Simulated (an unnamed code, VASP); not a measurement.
## One calculation of Te2Mo, two programs

```
Mo Te
1.0
     3.59697    0.00000    0.00000
    -1.79849    3.11507    0.00000
     0.00000    0.00000   31.53418
Mo Te
1 2
Direct
  0.33333 0.66667 0.28540
  0.66667 0.33333 0.34174
  0.66667 0.33333 0.22907
```

Change from the starting cell: hydrostatic strain +1.0%.

Alike in both runs: task single point; functional PBE; k mesh 12 × 12 × 1; occupations fermi-dirac, width 0.02 eV; no spin polarisation.

```csv
,VASP,unnamed code
version,VASP 6.6.1,unnamed code
potentials or method,"VASP PAW PBE potentials, release 64 (Mo_sv, Te)","plane waves, PAW"
plane-wave cutoff (eV),520,420
valence electrons in the cell,26,46
```

```csv
,VASP,unnamed code,unnamed code less VASP
gap on the k mesh at the Fermi level (eV),0.97,0.97,+0.001
rms of the force components (eV/Å),0.110,0.103,-0.0068
```

Atom by atom the forces differ by 0.007 eV/Å (rms over components). VASP's potentials hold 26 valence electrons a cell and the unnamed code's 46, so a difference there can come from the potentials and not from the codes.

Spin-orbit coupling is off throughout.

Cost of the runs:

|  | VASP | unnamed code |
| --- | --- | --- |
| wall time | not given | 8.8 s |
| run on | 1 core | 2 threads |
| processor | Intel Xeon 6975P-C (Granite Rapids) | AMD EPYC 7R13 (Zen 3) |
| launch command | `mpirun -np 1 vasp_std > vasp.out` | `dft run input.yaml --threads 2 --pin off --max-ram 29491MiB --backend cpu --events-out ev --progress --plain --runs-dir out` |

Each run was timed once on a host shared with other jobs, which can slow it. A time includes anything else that the run computed. The unnamed code was a development build.
